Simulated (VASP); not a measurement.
# Rb (I4/mmm) in VASP: single point with PBEsol

Aim: the single point of Rb with PBEsol.

Program: VASP 6.6.1. These are calculated values, not measurements. Logs are shortened: lines on timing, memory, paths and dates and some standing lists are left out, and cuts for length are marked.

### Step 1. The cell of the first run

The typed cell holds 1 atom: a = 5.000 Å, b = 5.000 Å, c = 5.000 Å, α = 120.00°, β = 120.00°, γ = 90.01°.

This isn't the form of Rb at room conditions, which is bcc.

### Step 2. Single point, PBEsol

The input, INCAR:

```
  PREC = Accurate
  ENCUT = 520
  EDIFF = 1E-7
  ISMEAR = 0
  SIGMA = 0.15
  LREAL = F
  LASPH = T
  NELM = 80
  ALGO = Fast
  ISIF = 2
  LWAVE = F
  LCHARG = T
  GGA = PS
  LELF = T
  LVHAR = T
  NBANDS = 10
```

The input, KPOINTS:

```
regular mesh
0
Gamma
  14 14 14
```

The input, POSCAR:

```
Rb
1.0
   -2.4999876517      2.4999876517      3.5349825394
    2.4999876517     -2.4999876517      3.5349825394
    2.4999876517      2.4999876517     -3.5349825394
Rb
1
Direct
    0.0000000000      0.0000000000      0.0000000000
```

Potentials or basis: VASP PAW PBE potentials, release 64 (Rb_sv).

Run with:

```bash
cat potpaw_PBE.64/Rb_sv/POTCAR > POTCAR
mpirun -np 1 vasp_std > vasp.out
```

OUTCAR:

```text
PREC = Accurate
   ENCUT = 520
   EDIFF = 1E-7
   ISMEAR = 0
   LREAL = F
   LASPH = T
   NELM = 80
   ISIF = 2
   GGA = PS

 ion  position               nearest neighbor table
   1  0.000  0.000  0.000-

  LATTYP: Found a body centered tetragonal cell.
 ALAT       =     4.9999753034
 C/A-ratio  =     1.4140000000

  Lattice vectors:

 A1 = (  -2.4999876517,   2.4999876517,   3.5349825394)
 A2 = (   2.4999876517,  -2.4999876517,   3.5349825394)
 A3 = (   2.4999876517,   2.4999876517,  -3.5349825394)

Analysis of symmetry for initial positions (statically):
=====================================================================
 Subroutine PRICEL returns:
 Original cell was already a primitive cell.

 Routine SETGRP: Setting up the symmetry group for a
 body centered tetragonal supercell.

 Subroutine GETGRP returns: Found 16 space group operations
 (whereof 16 operations were pure point group operations)
 out of a pool of 16 trial point group operations.

The static configuration has the point symmetry D_4h.

Analysis of symmetry for dynamics (positions and initial velocities):
=====================================================================
 Subroutine PRICEL returns:
 Original cell was already a primitive cell.

 Routine SETGRP: Setting up the symmetry group for a
 body centered tetragonal supercell.

 Subroutine GETGRP returns: Found 16 space group operations
 (whereof 16 operations were pure point group operations)
 out of a pool of 16 trial point group operations.

The dynamic configuration has the point symmetry D_4h.

 Subroutine INISYM returns: Found 16 space group operations
 (whereof 16 operations are pure point group operations),
 and found     1 'primitive' translations

----------------------------------------------------------------------------------------

                                     Primitive cell

  volume of cell :      88.3737

  direct lattice vectors                    reciprocal lattice vectors
    -2.499987652  2.499987652  3.534982539     0.000000000  0.200000988  0.141443414
     2.499987652 -2.499987652  3.534982539     0.200000988  0.000000000  0.141443414
     2.499987652  2.499987652 -3.534982539     0.200000988  0.200000988  0.000000000

  length of vectors
     4.999597791  4.999597791  4.999597791     0.244962517  0.244962517  0.282844110

  position of ions in fractional coordinates (direct lattice)
     0.000000000  0.000000000  0.000000000

  ion indices of the primitive-cell ions
   primitive index   ion index
                 1           1

----------------------------------------------------------------------------------------

 KPOINTS: regular mesh

Automatic generation of k-mesh.
 Grid dimensions read from file:
 generate k-points for:   14   14   14

 Generating k-lattice:

  Cartesian coordinates                     Fractional coordinates (reciprocal lattice)
     0.000000000  0.014285785  0.010103101     0.071428571  0.000000000  0.000000000
     0.014285785  0.000000000  0.010103101     0.000000000  0.071428571  0.000000000
     0.014285785  0.014285785  0.000000000     0.000000000  0.000000000  0.071428571

  Length of vectors
     0.017497323  0.017497323  0.020203151

  Shift w.r.t. Gamma in fractional coordinates (k-lattice)
     0.000000000  0.000000000  0.000000000

 Subroutine IBZKPT returns following result:
 ===========================================

 Found    244 irreducible k-points:

 Following reciprocal coordinates:
            Coordinates               Weight
  0.000000  0.000000  0.000000      1.000000
  0.071429 -0.000000  0.000000      8.000000
  0.142857 -0.000000  0.000000      8.000000
  0.214286 -0.000000  0.000000      8.000000
  0.285714 -0.000000  0.000000      8.000000
  0.357143  0.000000  0.000000      8.000000
[... 16 lines left out ...]
  0.214286  0.142857  0.000000     16.000000
  0.285714  0.142857  0.000000     16.000000
 [... further k-points ...]
   k-points           NKPTS =    244   k-points in BZ     NKDIM =    244   number of bands    NBANDS=     10
   number of dos      NEDOS =    301   number of ions     NIONS =      1
   total plane-waves  NPLWV =  64000
   dimension x,y,z NGX =    40 NGY =   40 NGZ =   40
   dimension x,y,z NGXF=    80 NGYF=   80 NGZF=   80
   ions per type =               1
   NGX,Y,Z   is equivalent  to a cutoff of  13.30, 13.30, 13.30 a.u.
   NGXF,Y,Z  is equivalent  to a cutoff of  26.60, 26.60, 26.60 a.u.
 SYSTEM =  unknown system
   PREC   = accura    normal or accurate (medium, high low for compatibility)
   ISTART =      0    job   : 0-new  1-cont  2-samecut
   ICHARG =      2    charge: 1-file 2-atom 10-const
   ISPIN  =      1    spin polarized calculation?
   LNONCOLLINEAR =      F non collinear calculations
   LSORBIT =      F    spin-orbit coupling
   LASPH  =      T    aspherical Exc in radial PAW
   ENCUT  =  520.0 eV  38.22 Ry    6.18 a.u.   9.30  9.30  9.30*2*pi/ulx,y,z
   NELM   =     80;   NELMIN=  2; NELMDL= -5     # of ELM steps
   EDIFF  = 0.1E-06   stopping-criterion for ELM
   LREAL  =      F    real-space projection
   EDIFFG = 0.1E-05   stopping-criterion for IOM
   NSW    =      0    number of steps for IOM
   IBRION =     -1    ionic relax: 0-MD 1-quasi-New 2-CG
   NFREE  =      0    steps in history (QN), initial steepest desc. (CG)
   ISIF   =      2    stress and relaxation
   ISYM   =      2    0-nonsym 1-usesym 2-fastsym
   POTIM  = 0.5000    time-step for ionic-motion
   TEBEG  =    0.0;   TEEND  =   0.0 temperature during run
   PSTRESS=    0.0 pullay stress
   NELECT =       9.0000    total number of electrons
   NUPDOWN=      -1.0000    fix difference up-down
   EMIN   =  10.00;   EMAX   =-10.00  energy-range for DOS
   EFERMI =   0.00;   METHOD = LEGACY
   ISMEAR =     0;   SIGMA  =   0.15  broadening in eV -4-tet -1-fermi 0-gaus
   EFERMI_NEDOS =   21; number of points for ismear=-14 and -15
   IALGO  =     68    algorithm
   IMIX   =      4    mixing-type and parameters
     AMIX     =   0.40;   BMIX     =  1.00
     AMIX_MAG =   1.60;   BMIX_MAG =  1.00
  volume/ion in A,a.u.               =      88.37       596.38
  Fermi-wavevector in a.u.,A,eV,Ry     =   0.764507  1.444708  7.952205  0.584471
  Thomas-Fermi vector in A             =   1.864423
   LORBIT       =      0    0 simple, 1 ext, 2 COOP (PROOUT), +10 PAW based schemes
   GGA     = PS    functional components
   LHFCALC =     F    Hartree Fock is set to
   AEXX    =    0.0000 exact exchange contribution
   IVDW    =     0    specifies the selected vdW correction
   LEPSILON=     F    determine dielectric tensor
   LRPA    =     F    only Hartree local field effects (RPA)
 non-spin polarized calculation
 RMM-DIIS sequential band-by-band and
 Gauss-broadening in eV      SIGMA  =   0.15
  energy-cutoff  :      520.00
  volume of cell :       88.37
 maximum number of plane-waves:      2421
 NGX is ok and might be reduce to    40

 number of electron       9.0000000 magnetization

 Free energy of the ion-electron system (eV)
  ---------------------------------------------------
  ext. energy  EPLUGINS =         0.00000000
  ---------------------------------------------------
  free energy    TOTEN  =        -1.03041001 eV

  energy without entropy =       -1.02095903  energy(sigma->0) =       -1.02568452

 E-fermi :   0.0095     XC(G=0):  -5.5936

 val. band max:        0.0052567191   @ k =   0.4286   0.0714   0.0000
 cond. band min:       0.0351660042   @ k =  -0.2857   0.4286   0.0714
 fundamental gap:      0.0299092851
 Fermi energy:         0.0095158087

 k-point     1 :       0.0000    0.0000    0.0000
  band No.  band energies     occupation
      1     -28.8250      2.00000
      2     -12.8701      2.00000
      3     -12.8701      2.00000
      4     -12.8701      2.00000
      5      -2.0047      2.00000
      6       3.6327      0.00000
      7       3.6327      0.00000
      8       3.6332      0.00000
      9       5.0044      0.00000
     10       5.0055      0.00000

 k-point     2 :       0.0714   -0.0000    0.0000
  band No.  band energies     occupation
      1     -28.8248      2.00000
      2     -12.8755      2.00000
      3     -12.8708      2.00000
      4     -12.8708      2.00000
      5      -1.9459      2.00000
      6       3.4625      0.00000
      7       3.6594      0.00000
      8       3.6598      0.00000
      9       4.9294      0.00000
     10       4.9305      0.00000

 k-point     3 :       0.1429   -0.0000    0.0000
  band No.  band energies     occupation
      1     -28.8241      2.00000
      2     -12.8904      2.00000
      3     -12.8729      2.00000
      4     -12.8728      2.00000
      5      -1.7726      2.00000
      6       3.0656      0.00000
      7       3.7161      0.00000
      8       3.7166      0.00000
      9       4.7922      0.00000
     10       4.7931      0.00000

 k-point     4 :       0.2143   -0.0000    0.0000
  band No.  band energies     occupation
      1     -28.8233      2.00000
      2     -12.9118      2.00000
      3     -12.8758      2.00000
      4     -12.8757      2.00000
      5      -1.4929      2.00000
      6       2.5831      0.00000
      7       3.7291      0.00000
      8       3.7297      0.00000
      9       4.7651      0.00000
     10       4.7656      0.00000

 k-point     5 :       0.2857   -0.0000    0.0000
  band No.  band energies     occupation
      1     -28.8223      2.00000
      2     -12.9353      2.00000
      3     -12.8790      2.00000
      4     -12.8790      2.00000
      5      -1.1209      2.00000
      6       2.0715      0.00000
      7       3.6498      0.00000
      8       3.6505      0.00000
      9       4.9502      0.00000
     10       4.9510      0.00000

 k-point     6 :       0.3571    0.0000    0.0000
  band No.  band energies     occupation
      1     -28.8214      2.00000
      2     -12.9562      2.00000
      3     -12.8819      2.00000
      4     -12.8818      2.00000
      5      -0.6770      2.00000
      6       1.5476      0.00000
      7       3.5360      0.00000
      8       3.5369      0.00000
      9       5.3015      0.00000
     10       5.3168      0.00000
[... 183 lines left out ...]
 k-point    21 :      -0.0714    0.0714    0.0000
  band No.  band energies     occupation
      1     -28.8247      2.00000
      2     -12.8754      2.00000
      3     -12.8720      2.00000
      4     -12.8720      2.00000
      5      -1.9264      2.00000
      6       3.4487      0.00000
      7       3.6508      0.00000
      8       3.6513      0.00000
      9       4.7555      0.00000
     10       5.0432      0.00000

 k-point    22 :       0.1429    0.1429    0.0000
  band No.  band energies     occupation
      1     -28.8230      2.00000
      2     -12.9123      2.00000
      3     -12.8854      2.00000
      4     -12.8745      2.00000
      5      -1.3999      2.00000
      6       2.6158      0.00000
      7       3.3222      0.00000
      8       4.0101      0.00000
      9       4.2268      0.00000
     10       5.1078      0.00000

 k-point    23 :       0.2143    0.1429    0.0000
  band No.  band energies     occupation
      1     -28.8221      2.00000
      2     -12.9295      2.00000
      3     -12.8922      2.00000
      4     -12.8774      2.00000
      5      -1.0627      2.00000
      6       2.2574      0.00000
      7       3.0617      0.00000
      8       3.9349      0.00000
      9       4.3432      0.00000
     10       5.3729      0.00000

 k-point    24 :       0.2857    0.1429    0.0000
  band No.  band energies     occupation
      1     -28.8212      2.00000
      2     -12.9471      2.00000
      3     -12.8969      2.00000
      4     -12.8810      2.00000
      5      -0.6452      2.00000
      6       1.8017      0.00000
      7       2.9044      0.00000
      8       3.7485      0.00000
      9       4.7154      0.00000
     10       5.6601      0.00000

 [... further k-points ...]

------------------------ aborting loop because EDIFF is reached ----------------------------------------

  FORCE on cell =-STRESS in cart. coord.  units (eV):
  Direction    XX          YY          ZZ          XY          YZ          ZX
  --------------------------------------------------------------------------------------
  -------------------------------------------------------------------------------------
  Total       -0.0317188     -0.0317188     -0.0316620      0.0000000      0.0000000      0.0000000
  in kB       -0.5750490     -0.5750490     -0.5740179      0.0000000      0.0000000      0.0000000
  external PRESSURE =      -0.5747053 kB  Pullay stress =       0.0000000 kB

 VOLUME and BASIS-vectors are now :
 -----------------------------------------------------------------------------
  energy-cutoff  :      520.00
  volume of cell :       88.37
      direct lattice vectors                 reciprocal lattice vectors
    -2.499987652  2.499987652  3.534982539     0.000000000  0.200000988  0.141443414
     2.499987652 -2.499987652  3.534982539     0.200000988  0.000000000  0.141443414
     2.499987652  2.499987652 -3.534982539     0.200000988  0.200000988  0.000000000

 POSITION                                       TOTAL-FORCE (eV/Angst)
 -----------------------------------------------------------------------------------
      0.00000      0.00000      0.00000         0.000000      0.000000     -0.000000
 -----------------------------------------------------------------------------------
    total drift:                               -0.000000      0.000000     -0.000000

  FREE ENERGIE OF THE ION-ELECTRON SYSTEM (eV)
  ---------------------------------------------------
  free  energy   TOTEN  =        -1.0304100113 eV

  energy  without entropy=       -1.0209590323  energy(sigma->0) =       -1.02568452
```

Run time: 7 min. Hardware: 1 thread of Intel Xeon 8259CL, shared host; peak memory 0.38 GiB.

What came out:

| Item | Value |
| --- | --- |
| Free energy | -1.0304 eV |
| Pressure | -0.1 GPa |
| Band gap on the k mesh | zero (an odd number of electrons rules out a gap without spin polarisation) |

Levels at points of the mesh, in eV from the Fermi level:
| k point | band 2 | band 3 | band 4 | band 5 | band 6 | band 7 | band 8 | band 9 |
| --- | --- | --- | --- | --- | --- | --- | --- | --- |
| (0.00, 0.00, 0.00) | -12.88 | -12.88 | -12.88 | -2.01 | 3.62 | 3.62 | 3.62 | 4.99 |
| (0.50, 0.00, 0.00) | -12.99 | -12.89 | -12.89 | 0.13 | 0.68 | 3.41 | 3.41 | 5.70 |
| (0.50, 0.50, 0.00) | -12.98 | -12.92 | -12.92 | 0.62 | 1.44 | 1.82 | 4.57 | 4.57 |
| (0.50, 0.50, 0.50) | -12.98 | -12.92 | -12.92 | 0.62 | 1.44 | 1.82 | 4.57 | 4.57 |

Caveat: the PAW data sets were made with another functional, which shifts forces and pressure a little.

The gap in the log of VASP goes by the Fermi energy; the results here count the filled bands.